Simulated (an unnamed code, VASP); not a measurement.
# Ta3P4: VASP beside the unnamed code

```
Ta P
1.0
    -1.64084    1.64084    9.81306
     1.64084   -1.64084    9.81306
     1.64084    1.64084   -9.81306
Ta P
3 4
Cartesian
  0.0000 0.0000 0.0000
  0.0000 0.0000 5.9052
  0.0000 0.0000 13.7210
  0.0000 0.0000 16.7020
  0.0000 0.0000 2.9241
  0.0000 0.0000 11.1360
  0.0000 0.0000 8.4901
```

Change from the starting cell: the structure that the rattled cell fell into.

Alike in both runs: functional PBE; k mesh 16 × 16 × 16; occupations gaussian, width 0.1 eV; no spin polarisation.

The unnamed code relaxed the structure, and its values are those at the end. VASP's run is a single point on that final structure, the one shown.

|  | VASP | unnamed code |
| --- | --- | --- |
| version | VASP 6.6.1 | unnamed code |
| potentials or method | VASP PAW PBE potentials, release 64 (Ta_pv, P) | scalar-relativistic, plane waves, PAW |
| plane-wave cutoff (eV) | 520 | 420 |
| valence electrons in the cell | 53 | 59 |

|  | VASP | unnamed code | unnamed code less VASP |
| --- | --- | --- | --- |
| gap on the k mesh at the Fermi level (eV) | none | none | - |
| pressure (GPa) | 0.1 | 0.0 | -0.08 |
| rms of the force components (eV/Å) | 0.006 | 0.003 | -0.0028 |

A gap of «none» marks a metal or a gap that the smearing closes. VASP's potentials hold 53 valence electrons a cell and the unnamed code's 59, so a difference there can come from the potentials and not from the codes.

Neither program's run includes spin-orbit coupling.

How long it took:

|  | VASP | unnamed code |
| --- | --- | --- |
| wall time | not given | 5.1 min |
| run on | 1 core | 1 thread |
| processor | Intel Xeon 6975P-C (Granite Rapids) | Arm Neoverse V2 |
| launch command | `mpirun -np 1 vasp_std > vasp.out` | `dft run input.yaml --threads 1 --pin off --max-ram 2560MiB --backend cpu --events-out ev --progress --plain --runs-dir out` |

Each time is that of a single run on a host shared with other jobs, which can slow it. The unnamed code's time covers its whole relaxation, of 5 steps. The unnamed code was a development build. These times show the scale of the cost.
